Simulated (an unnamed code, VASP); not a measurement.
NbC4 in VASP and in the unnamed code

Contents of INCAR:

```
SYSTEM = NbC4
ALGO = Normal
EDIFF = 1E-6
ENCUT = 600
GGA = PE
GGA_COMPAT = .False.
ISIF = 2
ISMEAR = 0
LASPH = .True.
LCHARG = .False.
LREAL = .False.
LWAVE = .False.
NBANDS = 22
NELM = 120
PREC = Accurate
SIGMA = 0.1
```

KPOINTS

```
k-points
0
Gamma
  12 12 6
  0 0 0
```

The input POSCAR:

```
NbC4
1.0
    3.1283864478      0.0000000000      0.0000000000
   -1.5641932239      2.7092621366      0.0000000000
    0.0000000000      0.0000000000      8.0617857482
Nb C
1 4
Direct
    0.0000000000      0.0000000000      0.5000000000
    0.0000000000      0.0000000000      0.0806866854
    0.0000000000      0.0000000000      0.9193133146
    0.0000000000      0.0000000000      0.2398406207
    0.0000000000      0.0000000000      0.7601593793
```

Input for the unnamed code:

```yaml
crystal:
  lattice:
    - [3.1283864478, 0.0, 0.0]
    - [-1.5641932239, 2.7092621366, 0.0]
    - [0.0, 0.0, 8.0617857482]
  atoms:
    - { symbol: Nb, position: [0.0, 0.0, 0.5] }
    - { symbol: C, position: [0.0, 0.0, 0.0806866854] }
    - { symbol: C, position: [0.0, 0.0, 0.9193133146] }
    - { symbol: C, position: [0.0, 0.0, 0.2398406207] }
    - { symbol: C, position: [0.0, 0.0, 0.7601593793] }
basis:
  ecutwfc: 420
kpoints:
  mp_grid: { grid: [12, 12, 6] }
hamiltonian:
  xc: pbe
scf:
  occupations: { method: gaussian, width: 0.1 }
  initial_density: { chi_scale: 0.3 }
output:
  forces: true
  eigenvalues: true
  stress: true
```

Alike in both runs: task single point; functional PBE; k mesh 12 × 12 × 6; occupations gaussian, width 0.1 eV; no spin polarisation.

```csv
,VASP,unnamed code
version,VASP 6.6.1,unnamed code
potentials or method,"VASP PAW PBE potentials, release 64 (Nb_sv, C)","scalar-relativistic, plane waves, PAW"
plane-wave cutoff (eV),600,420
valence electrons in the cell,29,29
```

```tsv
	VASP	unnamed code	unnamed code less VASP
gap on the k mesh at the Fermi level (eV)	none	none	-
pressure (GPa)	-0.2	0.0	+0.24
rms of the force components (eV/Å)	0.027	0.003	-0.0245
```

Atom by atom the forces differ by 0.025 eV/Å (rms over components). A gap of «none» marks a metal or a gap that the smearing closes.

Cost of the runs:

|  | VASP | unnamed code |
| --- | --- | --- |
| wall time | not given | 21 s |
| run on | 1 core | 1 thread |
| processor | Intel Xeon 8259CL | Arm Neoverse N1 |
| launch command | `mpirun -np 1 vasp_std > vasp.out` | `dft run input.yaml --threads 1 --pin off --max-ram 2560MiB --backend cpu --events-out ev --progress --plain --runs-dir out` |

Each run was timed once on a shared host, so it is rough. A time includes anything else that the run computed. The unnamed code was a development build. These times show the scale of the cost.
